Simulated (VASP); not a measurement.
# Rb3AlC2 (P6/mmm) in VASP: notebook

The runs below take Rb3AlC2 through single point, relaxation of cell and atoms, with PBE.

Program: VASP 6.6.1. These are calculated values, not measurements. Logs are shortened: lines on timing, memory, paths and dates and some standing lists are left out, and cuts for length are marked.

## 1. The cell of the first run

The structure is hexagonal, space group P6/mmm (No. 191). Conventional cell: a = 8.126 Å, b = 8.126 Å, c = 4.007 Å, α = 90.00°, β = 90.00°, γ = 120.00°. Within 4.1 Å of Rb (site symmetry mmm) lie 4 C at 3.09 Å and 6 Rb at 4.01 to 4.06 Å. Within 5.3 Å of Al (site symmetry 6/mmm) lie 2 Al at 4.01 Å and 12 Rb at 4.53 Å and 6 C at 4.69 Å. Within 4.1 Å of C (site symmetry -6m2) lie 6 Rb at 3.09 Å and 2 C at 4.01 Å.

## 2. Single point, PBE, collinear spin

Contents of INCAR:

```
SYSTEM = Rb3AlC2
PREC = Accurate
ENCUT = 520
EDIFF = 1E-7
ISMEAR = 0
SIGMA = 0.1
LREAL = .FALSE.
LASPH = .TRUE.
NELM = 150
ALGO = Normal
ISIF = 2
LWAVE = .FALSE.
LCHARG = .FALSE.
ISPIN = 2
MAGMOM = 0 0 0 -0.26 1.99 1.99
LORBIT = 11
GGA = PE
NBANDS = 32
```

Contents of KPOINTS:

```
regular mesh
0
G
  3 3 4
  0 0 0
```

Contents of POSCAR:

```
Rb3AlC2
1.0
    8.1264047844      0.0000000000      0.0000000000
   -4.0632023922      7.0376729847      0.0000000000
    0.0000000000      0.0000000000      4.0070428019
Rb Al C
3 1 2
Direct
    0.5000000000      0.0000000000      0.5000000000
    0.5000000000      0.5000000000      0.5000000000
    0.0000000000      0.5000000000      0.5000000000
    0.0000000000      0.0000000000      0.0000000000
    0.3333333333      0.6666666667      0.0000000000
    0.6666666667      0.3333333333      0.0000000000
```

Potentials or basis: VASP PAW PBE potentials, release 64 (Rb_sv, Al, C).

Command:

```sh
$ cat potpaw_PBE.64/Rb_sv/POTCAR potpaw_PBE.64/Al/POTCAR potpaw_PBE.64/C/POTCAR > POTCAR
$ mpirun -np 1 vasp_std > vasp.out
```

OUTCAR:

```text
SYSTEM = Rb3AlC2
   PREC = Accurate
   ENCUT = 520
   EDIFF = 1E-7
   ISMEAR = 0
   LREAL = .FALSE.
   LASPH = .TRUE.
   NELM = 150
   ISIF = 2
   ISPIN = 2
   LORBIT = 11
   GGA = PE

 ion  position               nearest neighbor table
   1  0.500  0.000  0.500-   5 3.09   6 3.09   5 3.09   6 3.09   2 4.06   3 4.06   2 4.06   3 4.06
                             4 4.53   4 4.53   4 4.53   4 4.53   2 5.71   3 5.71   2 5.71   3 5.71
   2  0.500  0.500  0.500-   5 3.09   6 3.09   5 3.09   6 3.09   1 4.06   1 4.06   3 4.06   3 4.06
                             4 4.53   4 4.53   4 4.53   4 4.53   1 5.71   1 5.71   1 5.71   1 5.71
   3  0.000  0.500  0.500-   5 3.09   6 3.09   5 3.09   6 3.09   1 4.06   1 4.06   2 4.06   2 4.06
                             4 4.53   4 4.53   4 4.53   4 4.53   1 5.71   1 5.71   1 5.71   1 5.71
   4  0.000  0.000  0.000-   2 4.53   3 4.53   2 4.53   3 4.53   3 4.53   3 4.53   2 4.53   2 4.53
                             1 4.53   1 4.53   1 4.53   1 4.53
   5  0.333  0.667  0.000-   1 3.09   1 3.09   3 3.09   3 3.09   2 3.09   2 3.09
   6  0.667  0.333  0.000-   1 3.09   1 3.09   3 3.09   3 3.09   2 3.09   2 3.09

  LATTYP: Found a hexagonal cell.
 ALAT       =     8.1264047844
 C/A-ratio  =     0.4930892453

  Lattice vectors:

 A1 = (   8.1264047844,   0.0000000000,   0.0000000000)
 A2 = (  -4.0632023922,   7.0376729847,   0.0000000000)
 A3 = (   0.0000000000,   0.0000000000,   4.0070428019)

Analysis of symmetry for initial positions (statically):
=====================================================================
 Subroutine PRICEL returns:
 Original cell was already a primitive cell.

 Routine SETGRP: Setting up the symmetry group for a
 hexagonal supercell.

 Subroutine GETGRP returns: Found 24 space group operations
 (whereof 24 operations were pure point group operations)
 out of a pool of 24 trial point group operations.

The static configuration has the point symmetry D_6h.

Analysis of symmetry for dynamics (positions and initial velocities):
=====================================================================
 Subroutine PRICEL returns:
 Original cell was already a primitive cell.

 Routine SETGRP: Setting up the symmetry group for a
 hexagonal supercell.

 Subroutine GETGRP returns: Found 24 space group operations
 (whereof 24 operations were pure point group operations)
 out of a pool of 24 trial point group operations.

The dynamic configuration has the point symmetry D_6h.

Analysis of structural, dynamic, and magnetic symmetry:
=====================================================================
 Subroutine PRICEL returns:
 Original cell was already a primitive cell.

 Routine SETGRP: Setting up the symmetry group for a
 hexagonal supercell.

 Subroutine GETGRP returns: Found 24 space group operations
 (whereof 24 operations were pure point group operations)
 out of a pool of 24 trial point group operations.

The overall configuration has the point symmetry D_6h.

 Subroutine INISYM returns: Found 24 space group operations
 (whereof 24 operations are pure point group operations),
 and found     1 'primitive' translations

----------------------------------------------------------------------------------------

                                     Primitive cell

  volume of cell :     229.1667

  direct lattice vectors                    reciprocal lattice vectors
     8.126404784  0.000000000  0.000000000     0.123055647  0.071046211  0.000000000
    -4.063202392  7.037672985  0.000000000     0.000000000  0.142092422  0.000000000
     0.000000000  0.000000000  4.007042802     0.000000000  0.000000000  0.249560599

  length of vectors
     8.126404784  8.126404784  4.007042802     0.142092422  0.142092422  0.249560599

  position of ions in fractional coordinates (direct lattice)
     0.500000000  0.000000000  0.500000000
     0.500000000  0.500000000  0.500000000
     0.000000000  0.500000000  0.500000000
     0.000000000  0.000000000  0.000000000
     0.333333333  0.666666667  0.000000000
     0.666666667  0.333333333  0.000000000

  ion indices of the primitive-cell ions
   primitive index   ion index
                 1           1
                 2           2
                 3           3
                 4           4
                 5           5
                 6           6

[... 37 lines left out ...]
   k-points           NKPTS =      9   k-points in BZ     NKDIM =      9   number of bands    NBANDS=     32
   number of dos      NEDOS =    301   number of ions     NIONS =      6
   total plane-waves  NPLWV = 108000
   dimension x,y,z NGX =    60 NGY =   60 NGZ =   30
   dimension x,y,z NGXF=   120 NGYF=  120 NGZF=   60
   ions per type =               3   1   2
   NGX,Y,Z   is equivalent  to a cutoff of  12.27, 12.27, 12.45 a.u.
   NGXF,Y,Z  is equivalent  to a cutoff of  24.55, 24.55, 24.89 a.u.
 SYSTEM =  Rb3AlC2
   PREC   = accura    normal or accurate (medium, high low for compatibility)
   ISTART =      0    job   : 0-new  1-cont  2-samecut
   ICHARG =      2    charge: 1-file 2-atom 10-const
   ISPIN  =      2    spin polarized calculation?
   LNONCOLLINEAR =      F non collinear calculations
   LSORBIT =      F    spin-orbit coupling
   LASPH  =      T    aspherical Exc in radial PAW
   ENCUT  =  520.0 eV  38.22 Ry    6.18 a.u.  15.11 15.11  7.45*2*pi/ulx,y,z
   NELM   =    150;   NELMIN=  2; NELMDL= -5     # of ELM steps
   EDIFF  = 0.1E-06   stopping-criterion for ELM
   LREAL  =      F    real-space projection
   EDIFFG = 0.1E-05   stopping-criterion for IOM
   NSW    =      0    number of steps for IOM
   IBRION =     -1    ionic relax: 0-MD 1-quasi-New 2-CG
   NFREE  =      0    steps in history (QN), initial steepest desc. (CG)
   ISIF   =      2    stress and relaxation
   ISYM   =      2    0-nonsym 1-usesym 2-fastsym
   POTIM  = 0.5000    time-step for ionic-motion
   TEBEG  =    0.0;   TEEND  =   0.0 temperature during run
   PSTRESS=    0.0 pullay stress
   NELECT =      38.0000    total number of electrons
   NUPDOWN=      -1.0000    fix difference up-down
   EMIN   =  10.00;   EMAX   =-10.00  energy-range for DOS
   EFERMI =   0.00;   METHOD = LEGACY
   ISMEAR =     0;   SIGMA  =   0.10  broadening in eV -4-tet -1-fermi 0-gaus
   EFERMI_NEDOS =   21; number of points for ismear=-14 and -15
   IALGO  =     38    algorithm
   IMIX   =      4    mixing-type and parameters
     AMIX     =   0.40;   BMIX     =  1.00
     AMIX_MAG =   1.60;   BMIX_MAG =  1.00
  volume/ion in A,a.u.               =      38.19       257.75
  Fermi-wavevector in a.u.,A,eV,Ry     =   0.899399  1.699617 11.005995  0.808918
  Thomas-Fermi vector in A             =   2.022227
   LORBIT       =     11    0 simple, 1 ext, 2 COOP (PROOUT), +10 PAW based schemes
   GGA     = PE    functional components
   LHFCALC =     F    Hartree Fock is set to
   AEXX    =    0.0000 exact exchange contribution
   IVDW    =     0    specifies the selected vdW correction
   LEPSILON=     F    determine dielectric tensor
   LRPA    =     F    only Hartree local field effects (RPA)
 spin polarized calculation
 Gauss-broadening in eV      SIGMA  =   0.10
  energy-cutoff  :      520.00
  volume of cell :      229.17
 maximum number of plane-waves:      6189
   NGX = 31   NGY = 31   NGZ = 15

 number of electron      38.0000000 magnetization       4.5000012

 Free energy of the ion-electron system (eV)
  ---------------------------------------------------
  ext. energy  EPLUGINS =         0.00000000
  ---------------------------------------------------
  free energy    TOTEN  =       -14.32252214 eV

  energy without entropy =      -14.31622565  energy(sigma->0) =      -14.31937389

 E-fermi :   0.5225     XC(G=0):  -7.0131

 val. band max:        0.4963030403   @ k =   0.0000   0.0000   0.5000
 cond. band min:       0.5987089594   @ k =   0.0000   0.0000   0.5000
 fundamental gap:      0.1024059191
 Fermi energy:         0.5225084216

 spin component 1

 k-point     1 :       0.0000    0.0000    0.0000
  band No.  band energies     occupation
      1     -26.8172      1.00000
      2     -26.7797      1.00000
      3     -26.7797      1.00000
      4     -11.7237      1.00000
      5     -11.1053      1.00000
      6     -11.1053      1.00000
[... 295 lines left out ...]
     30       5.4556      0.00000
     31       6.2386      0.00000
 Fermi energy:         0.5225084216

 spin component 2

 k-point     1 :       0.0000    0.0000    0.0000
  band No.  band energies     occupation
      1     -26.7651      1.00000
      2     -26.7298      1.00000
      3     -26.7298      1.00000
      4     -11.3149      1.00000
      5     -11.0759      1.00000
      6     -11.0759      1.00000
[... 295 lines left out ...]
     30       5.6070      0.00000
     31       6.2683      0.00000
 [bands above 31 left out]

------------------------ aborting loop because EDIFF is reached ----------------------------------------

  FORCE on cell =-STRESS in cart. coord.  units (eV):
  Direction    XX          YY          ZZ          XY          YZ          ZX
  --------------------------------------------------------------------------------------
  -------------------------------------------------------------------------------------
  Total        0.1197517      0.1197517     -0.2362501      0.0000000      0.0000000      0.0000000
  in kB        0.8372224      0.8372224     -1.6516996      0.0000000      0.0000000      0.0000000
  external PRESSURE =       0.0075817 kB  Pullay stress =       0.0000000 kB

 VOLUME and BASIS-vectors are now :
 -----------------------------------------------------------------------------
  energy-cutoff  :      520.00
  volume of cell :      229.17
      direct lattice vectors                 reciprocal lattice vectors
     8.126404784  0.000000000  0.000000000     0.123055647  0.071046211  0.000000000
    -4.063202392  7.037672985  0.000000000     0.000000000  0.142092422  0.000000000
     0.000000000  0.000000000  4.007042802     0.000000000  0.000000000  0.249560599

 POSITION                                       TOTAL-FORCE (eV/Angst)
 -----------------------------------------------------------------------------------
      4.06320      0.00000      2.00352        -0.000000      0.000000     -0.000000
      2.03160      3.51884      2.00352         0.000000      0.000000     -0.000000
     -2.03160      3.51884      2.00352         0.000000      0.000000     -0.000000
      0.00000      0.00000      0.00000         0.000000      0.000000     -0.000000
     -0.00000      4.69178      0.00000        -0.000000      0.000000     -0.000000
      4.06320      2.34589      0.00000         0.000000     -0.000000      0.000000
 -----------------------------------------------------------------------------------
    total drift:                                0.000000      0.000000      0.000000

  FREE ENERGIE OF THE ION-ELECTRON SYSTEM (eV)
  ---------------------------------------------------
  free  energy   TOTEN  =       -14.3225221360 eV

  energy  without entropy=      -14.3162256473  energy(sigma->0) =      -14.31937389

 total charge

# of ion       s       p       d       tot
------------------------------------------
    1        1.947   5.339   0.031   7.317
    2        1.947   5.339   0.031   7.317
    3        1.947   5.339   0.031   7.317
    4        0.560   0.171   0.000   0.731
    5        0.961   1.164   0.000   2.125
    6        0.961   1.164   0.000   2.125
--------------------------------------------------
tot          8.324  18.514   0.092  26.931

 magnetization (x)

# of ion       s       p       d       tot
------------------------------------------
    1        0.005   0.029   0.018   0.052
    2        0.005   0.029   0.018   0.052
    3        0.005   0.029   0.018   0.052
    4        0.012  -0.101   0.000  -0.088
    5        0.042   1.087   0.000   1.130
    6        0.042   1.087   0.000   1.130
--------------------------------------------------
tot          0.111   2.162   0.053   2.326
```

Run time: 1.9 min. Hardware: 1 thread of Intel Xeon 8481C, shared host; peak memory 0.46 GiB.

Results:

| Item | Value |
| --- | --- |
| Free energy | -14.3225 eV |
| Pressure | 0.0 GPa |
| Net moment | 4.50 μB per cell |
| Site moments | Rb +0.05; Al -0.09; C +1.13 μB |
| Valence electrons inside the program's atomic spheres | Rb 7.32; Al 0.73; C 2.12 |

Levels at points of the mesh, in eV from the Fermi level:
Spin up:
| k point | band 19 | band 20 | band 21 | band 22 | band 23 | band 24 |
| --- | --- | --- | --- | --- | --- | --- |
| (0.00, 0.00, 0.00) | -1.07 | -1.07 | -0.69 | 0.91 | 0.91 | 2.53 |
| (0.00, 0.00, 0.50) | -1.19 | -0.99 | -0.99 | -0.53 | 1.63 | 1.63 |
Spin down:
```
           k point  band 14  band 15  band 16  band 17  band 18  band 19  band 20  band 21
(0.00, 0.00, 0.00)    -6.06    -4.78    -0.24    -0.24     0.09     0.09     1.48     1.92
(0.00, 0.00, 0.50)    -6.07    -3.66    -0.91    -0.03     0.08     0.08     1.45     1.49
```

Caveat: the k points lie up to 0.39 Å⁻¹ apart.

## 3. Relaxation of cell and atoms, PBE, collinear spin

This run uses another cell than the first one, of 25.10 Å³/atom.

Contents of INCAR:

```
SYSTEM = Rb3AlC2
PREC = Accurate
ENCUT = 600
EDIFF = 1E-6
ISMEAR = 0
SIGMA = 0.1
LREAL = .FALSE.
LASPH = .TRUE.
NELM = 150
ALGO = Normal
ISIF = 3
LWAVE = .FALSE.
LCHARG = .FALSE.
ISPIN = 2
MAGMOM = 0 0 0 -0.26 1.99 1.99
LORBIT = 11
GGA = PE
IBRION = 2
NSW = 90
EDIFFG = -0.04
```

Contents of KPOINTS:

```
Automatic mesh
0
G
  3 3 4
  0 0 0
```

POSCAR, as its differences from that of step 2:

```diff
@@ -2,5 +2,5 @@
 1.0
-    8.1264047844      0.0000000000      0.0000000000
-   -4.0632023922      7.0376729847      0.0000000000
-    0.0000000000      0.0000000000      4.0070428019
+    6.5852063451      0.0000000000      0.0000000000
+   -3.2926031726      5.7029559840      0.0000000000
+    0.0000000000      0.0000000000      4.0098499003
 Rb Al C
```

Potentials or basis: VASP PAW PBE potentials, release 64 (Rb_sv, Al, C).

Command:

```sh
$ cat potpaw_PBE.64/Rb_sv/POTCAR potpaw_PBE.64/Al/POTCAR potpaw_PBE.64/C/POTCAR > POTCAR
$ mpirun -np 1 vasp_std > vasp.out
```

Run time: 8.8 min. Hardware: 1 thread of Intel Xeon 8481C, shared host; peak memory 0.4 GiB.

The run converged. Its results:

```
Free energy                                           : -14.2974 eV
Relaxed volume                                        : 38.17 Å³/atom
Relaxed cell                                          : a = 8.148 Å, b = 8.148 Å, c = 3.983 Å, α = 90.00°, β = 90.00°, γ = 120.00°
Space group after relaxing (to 0.1 Å)                 : P6/mmm (No. 191)
Energy gained by relaxing                             : 264.7 meV/atom
Ionic steps                                           : 8
Pressure after relaxing                               : -0.1 GPa
Net moment                                            : 4.50 μB per cell
Site moments                                          : Rb +0.05; Al -0.09; C +1.13 μB
Valence electrons inside the program's atomic spheres : Rb 7.32; Al 0.73; C 2.13
```

Step by step:
```tsv
step	energy change (eV)	largest force (eV/Å)	pressure (GPa)	volume (Å³)
1	0.0000	0.0000	8.70	150.59
2	-1.0264	0.0000	2.54	182.27
3	-1.2013	0.0000	0.74	200.78
4	-1.2210	0.0000	0.18	208.93
5	-1.2218	0.0000	0.07	210.74
6	-1.3478	0.0000	0.06	214.74
7	-1.5695	0.0000	-0.01	225.35
8	-1.5882	0.0000	-0.08	228.99
```

Final structure:
```yaml
crystal:
  lattice:
    - [8.14774, 0.00000, 0.00000]
    - [-4.07387, 7.05615, 0.00000]
    - [0.00000, 0.00000, 3.98302]
  atoms:
    - { symbol: Rb, position: [0.50000, 0.00000, 0.50000] }
    - { symbol: Rb, position: [0.50000, 0.50000, 0.50000] }
    - { symbol: Rb, position: [0.00000, 0.50000, 0.50000] }
    - { symbol: Al, position: [0.00000, 0.00000, 0.00000] }
    - { symbol: C, position: [0.33333, 0.66667, 0.00000] }
    - { symbol: C, position: [0.66667, 0.33333, 0.00000] }
```

Levels at points of the mesh, in eV from the Fermi level:
Spin up:
| k point | band 18 | band 19 | band 20 | band 21 | band 22 | band 23 | band 24 | band 25 |
| --- | --- | --- | --- | --- | --- | --- | --- | --- |
| (0.00, 0.00, 0.00) | -1.21 | -1.07 | -1.07 | -0.68 | 0.90 | 0.90 | 2.50 | 3.97 |
| (0.00, 0.00, 0.50) | -1.59 | -1.21 | -0.99 | -0.99 | -0.53 | 1.64 | 1.64 | 3.97 |
Spin down:
```csv
k point,band 14,band 15,band 16,band 17,band 18,band 19,band 20,band 21
"(0.00, 0.00, 0.00)",-6.06,-4.79,-0.25,-0.25,0.09,0.09,1.51,1.91
"(0.00, 0.00, 0.50)",-6.07,-3.64,-0.91,-0.03,0.09,0.09,1.44,1.50
```

Caveat: the k points lie up to 0.39 Å⁻¹ apart in the final cell; the volume moved by over 15 % at a fixed basis, so the end points are rough.
